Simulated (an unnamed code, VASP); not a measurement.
AlN: VASP beside the unnamed code

Contents of POSCAR:

```
AlN
1.0
    3.1066653386      0.0000000000      0.0116499950
   -1.5533326693      2.6904511043     -0.0058249975
    0.0186690181      0.0000000000      4.9784048354
Al N
2 2
Direct
    0.3333333333      0.6666666667      0.0016929024
    0.6666666667      0.3333333333      0.5016929024
    0.3333333333      0.6666666667      0.3833070976
    0.6666666667      0.3333333333      0.8833070976
```

File INCAR.step1:

```
  PREC = Accurate
  ENCUT = 520
  ISMEAR = 0
  SIGMA = 0.05
  LREAL = False
  LASPH = True
  NELM = 80
  NBANDS = 16
  GGA = PE
  ALGO = Normal
  EDIFF = 1E-4
  LWAVE = True
  LCHARG = False
```

File INCAR.step2:

```
  PREC = Accurate
  ENCUT = 520
  EDIFF = 1E-6
  ISMEAR = 0
  SIGMA = 0.05
  LREAL = False
  LASPH = True
  NELM = 80
  ALGO = Normal
  ISIF = 2
  LWAVE = False
  LCHARG = True
  METAGGA = R2SCAN
  LMIXTAU = True
  LELF = True
  LVHAR = True
  NBANDS = 16
  ISTART = 1
```

KPOINTS

```
Automatic mesh
0
Gamma
  12 12 6
```

Input for the unnamed code:

```yaml
crystal:
  lattice:
    - [3.1066653386, 0.0, 0.011649995]
    - [-1.5533326693, 2.6904511043, -0.0058249975]
    - [0.0186690181, 0.0, 4.9784048354]
  atoms:
    - { symbol: Al, position: [0.3333333333, 0.6666666667, 0.0016929024] }
    - { symbol: Al, position: [0.6666666667, 0.3333333333, 0.5016929024] }
    - { symbol: "N", position: [0.3333333333, 0.6666666667, 0.3833070976] }
    - { symbol: "N", position: [0.6666666667, 0.3333333333, 0.8833070976] }
basis:
  ecutwfc: 500
kpoints:
  mp_grid: { grid: [12, 12, 6] }
hamiltonian:
  xc: r2scan
scf:
  occupations: { method: gaussian, width: 0.05 }
output:
  forces: true
  stress: true
  eigenvalues: true
```

Change from the starting cell: strain +0.0075 x Voigt [0, 0, 0, 0, 1, 0], atoms carried along.

Alike in both runs: task single point; functional r2SCAN; k mesh 12 × 12 × 6; occupations gaussian, width 0.05 eV; no spin polarisation.

|  | VASP | unnamed code |
| --- | --- | --- |
| version | VASP 6.6.1 | unnamed code |
| potentials or method | VASP PAW PBE potentials, release 64 (Al, N) | scalar-relativistic, plane waves, PAW |
| plane-wave cutoff (eV) | 520 | 500 |
| valence electrons in the cell | 16 | 16 |

|  | VASP | unnamed code | unnamed code less VASP |
| --- | --- | --- | --- |
| gap on the k mesh at the Fermi level (eV) | 4.92 | 4.88 | -0.040 |
| least direct gap on the mesh (eV) | 4.92 | 4.88 | -0.040 |
| pressure (GPa) | -0.4 | 0.0 | +0.40 |
| traceless stress, the component that is largest in VASP (GPa) | -1.03 | -1.02 | +0.007 |
| rms of the force components (eV/Å) | 0.023 | 0.022 | -0.0003 |

VASP's potentials were made for PBE, not for r2SCAN. Atom by atom the forces differ by 0.000 eV/Å (rms over components).

Cost of the runs:

- unnamed code: 20 s of wall time on 1 thread of an Intel Xeon Platinum 8375C (Ice Lake), started by `dft run input.yaml --threads 1 --pin off --max-ram 2560MiB --backend cpu --events-out ev --progress --plain --runs-dir out`.

Each run was timed once on a shared host, so it is rough. A time includes anything else that the run computed. The unnamed code was a development build.
